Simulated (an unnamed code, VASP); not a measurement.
# One calculation of SnGe2, two programs

File INCAR:

```
PREC = Accurate ; ENCUT = 500
EDIFF = 1E-7 ; ISMEAR = 0
SIGMA = 0.1 ; LREAL = False
LASPH = True ; NELM = 120
ALGO = Normal ; ISIF = 3
LWAVE = False ; LCHARG = False
GGA = PS ; IBRION = 2
NSW = 80 ; EDIFFG = -0.01
GGA_COMPAT = False ; NELMIN = 4
```

KPOINTS

```
Automatic mesh
0
Gamma
  12 12 6
```

File POSCAR:

```
SnGe2
1.0
    4.9794850943      0.0000000000      0.0000000000
   -2.4897425471      4.3123605895      0.0000000000
    0.0000000000      0.0000000000      5.8565920919
Ge Sn
4 2
Direct
    0.3333333333      0.6666666667      0.7500000000
    0.6666666667      0.3333333333      0.2500000000
    0.0000000000      0.0000000000      0.0000000000
    0.0000000000      0.0000000000      0.5000000000
    0.3333333333      0.6666666667      0.2500000000
    0.6666666667      0.3333333333      0.7500000000
```

Input for the unnamed code:

```yaml
crystal:
  lattice:
    - [4.9794850943, 0.0, 0.0]
    - [-2.4897425471, 4.3123605895, 0.0]
    - [0.0, 0.0, 5.8565920919]
  atoms:
    - { symbol: Ge, position: [0.3333333333, 0.6666666667, 0.75] }
    - { symbol: Ge, position: [0.6666666667, 0.3333333333, 0.25] }
    - { symbol: Ge, position: [0.0, 0.0, 0.0] }
    - { symbol: Ge, position: [0.0, 0.0, 0.5] }
    - { symbol: Sn, position: [0.3333333333, 0.6666666667, 0.25] }
    - { symbol: Sn, position: [0.6666666667, 0.3333333333, 0.75] }
basis:
  ecutwfc: 420
kpoints:
  mp_grid: { grid: [12, 12, 6] }
hamiltonian:
  xc: pbesol
scf:
  occupations: { method: gaussian, width: 0.1 }
output:
  forces: true
  stress: true
  eigenvalues: true
relax:
  adjacent_minimum: "off"
  f_tol: 0.01
  max_steps: 60
  cell: { stress_tol: 0.1 }
```

Alike in both runs: task relaxation of cell and atoms; functional PBEsol; k mesh 12 × 12 × 6; occupations gaussian, width 0.1 eV; no spin polarisation.

|  | VASP | unnamed code |
| --- | --- | --- |
| version | VASP 6.6.1 | unnamed code |
| potentials or method | VASP PAW PBE potentials, release 64 (Ge_d, Sn_d) | scalar-relativistic, plane waves, PAW |
| plane-wave cutoff (eV) | 500 | 420 |
| valence electrons in the cell | 84 | 84 |

```tsv
	VASP	unnamed code	unnamed code less VASP
gap on the k mesh at the Fermi level, each at its own relaxed structure (eV)	none	none	-
relaxed volume (Å³/atom)	21.05	21.06	+0.015
relaxed length of the cell vector where the two differ most in proportion (Å)	5.024	5.026	+0.0016
```

VASP's potentials were made for PBE, not for PBEsol. A gap of «none» marks a metal or a gap that the smearing closes.

Run times:

- unnamed code: 150 s of wall time on 1 thread of an Arm Neoverse V1, started by `dft run input.yaml --threads 1 --pin off --max-ram 2560MiB --backend cpu --events-out ev --progress --plain --runs-dir out`.

Each time is that of a single run on a host shared with other jobs, which can slow it. The unnamed code's time covers its whole relaxation, of 5 steps. The unnamed code was a development build.
